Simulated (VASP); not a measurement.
Write the native input for VASP 6.6.1 that does the following.

```yaml
Task: single point
Functional: PBE
Dispersion: D3(BJ)
Potentials_or_basis: VASP PAW PBE potentials, release 64 (Y_sv, As)
Cutoff: 400 eV
k_mesh: 12 × 12 × 1
Occupations: methfessel-paxton, width 0.1 eV
Spin: no spin polarisation
Dipole_correction: yes
Further_INCAR_settings: ALGO = Normal; EDIFF = 1e-06; NBANDS = 30; NELMDL = -8
```

The structure of Y3As2 (an interface model) lies in POSCAR:

```
Y3As2
1.0
    3.5708955110      0.0000000000      0.0000000000
   -1.7854477555      3.0924862268      0.0000000000
    0.0000000000      0.0000000000     23.9178377607
Y As
3 2
Direct
    0.6666666667      0.3333333333      0.2926685961
    0.3333333333      0.6666666667      0.4078955936
    0.6666666667      0.3333333333      0.5282232386
    0.3333333333      0.6666666667      0.6168170550
    0.6666666667      0.3333333333      0.6774844917
```

These files were run (other wordings do the same):

INCAR

```
PREC = Accurate
ENCUT = 400
EDIFF = 1E-6
ISMEAR = 1
SIGMA = 0.1
LREAL = False
LASPH = True
NELM = 120
ALGO = Normal
ISIF = 2
LWAVE = False
LCHARG = False
LDIPOL = True
IDIPOL = 3
DIPOL = 0.5 0.5 0.505
GGA = PE
IVDW = 12
NBANDS = 30
GGA_COMPAT = False
NELMDL = -8
```

KPOINTS

```
Automatic mesh
0
Gamma
  12 12 1
```

Potentials or basis: VASP PAW PBE potentials, release 64 (Y_sv, As).

Launch:

```console
$ cat potpaw_PBE.64/Y_sv/POTCAR potpaw_PBE.64/As/POTCAR > POTCAR
$ mpirun -np 1 vasp_std > vasp.out
```

Results of the run:

```json
{
  "Largest force": "0.042 eV/Å",
  "Band gap on the k mesh": "zero (an odd number of electrons rules out a gap without spin polarisation)",
  "Dispersion energy per atom": "-0.315 eV"
}
```

Run time: 5.7 min on 1 thread of Intel Xeon 8481C, on a shared host, peak memory 0.36 GiB.
